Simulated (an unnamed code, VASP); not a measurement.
## One calculation of ScGa3, two programs

Contents of INCAR:

```
PREC = Accurate
ENCUT = 520
EDIFF = 1E-6
ISMEAR = -1
SIGMA = 0.05
LREAL = False
LASPH = True
NELM = 100
ALGO = Normal
ISIF = 2
LWAVE = False
LCHARG = False
GGA = CA
NBANDS = 33
```

The input KPOINTS:

```
Automatic mesh
0
Gamma
  9 9 9
```

File POSCAR:

```
ScGa3
1.0
    4.0131000000      0.0000000000      0.0000000000
    0.0000000000      4.0131000000      0.0000000000
    0.0000000000      0.0000000000      4.0950000000
Sc Ga
1 3
Direct
    0.0000000000      0.0000000000      0.0000000000
    0.0000000000      0.5000000000      0.5000000000
    0.5000000000      0.0000000000      0.5000000000
    0.5000000000      0.5000000000      0.0000000000
```

Input for the unnamed code:

```yaml
crystal:
  lattice:
    - [4.0131, 0.0, 0.0]
    - [0.0, 4.0131, 0.0]
    - [0.0, 0.0, 4.095]
  atoms:
    - { symbol: Sc, position: [0.0, 0.0, 0.0] }
    - { symbol: Ga, position: [0.0, 0.5, 0.5] }
    - { symbol: Ga, position: [0.5, 0.0, 0.5] }
    - { symbol: Ga, position: [0.5, 0.5, 0.0] }
kpoints:
  mp_grid: { grid: [9, 9, 9] }
  band_path:
    path:
      - [0.0, 0.0, 0.0]
      - [0.0, 0.5, 0.0]
      - [0.5, 0.5, 0.0]
      - [0.0, 0.0, 0.0]
      - [0.0, 0.0, 0.5]
      - [0.0, 0.5, 0.5]
      - [0.5, 0.5, 0.5]
      - [0.0, 0.0, 0.5]
      - [0.0, 0.5, 0.0]
    npoints: 5
scf:
  occupations: { method: fermi_dirac, width: 0.05 }
hamiltonian:
  xc: lda
  pseudopotentials: { kind: all_electron, lapw: { basis_error: 0.001 } }
output:
  forces: true
  stress: true
  eigenvalues: true
```

Change from the starting cell: equal xx and yy strain of -2 %.

Alike in both runs: task single point; functional LDA; k mesh 9 × 9 × 9; occupations fermi-dirac, width 0.05 eV; no spin polarisation.

|  | VASP | unnamed code |
| --- | --- | --- |
| version | VASP 6.6.1 | unnamed code |
| potentials or method | VASP PAW LDA potentials, release 64 (Sc_sv, Ga_d), cutoff 520 eV | all-electron LAPW, scalar-relativistic |

```tsv
	VASP	unnamed code	unnamed code less VASP
pressure (GPa)	-2.3	-2.5	-0.16
traceless stress, the component that is largest in VASP (GPa)	-1.58	-1.58	-0.003
```

LDA's correlation is that of Perdew and Zunger in VASP and of Perdew and Wang (1992) in the unnamed code. The unnamed code ran all-electron here, and VASP with PAW potentials.

Cost of the runs:

|  | unnamed code | VASP |
| --- | --- | --- |
| wall time | 82 s | not given |
| run on | 1 thread | 1 core |
| processor | Arm Neoverse V1 | Intel Xeon Platinum 8375C (Ice Lake) |
| launch command | `dft run input.yaml --threads 1 --pin off --max-ram 4096MiB --backend cpu --events-out ev --progress --plain --runs-dir out` | `mpirun -np 1 vasp_std > vasp.out` |

Each run was timed once on a host shared with other jobs, which can slow it. A run may also have computed things that aren't shown. The unnamed code was a development build.
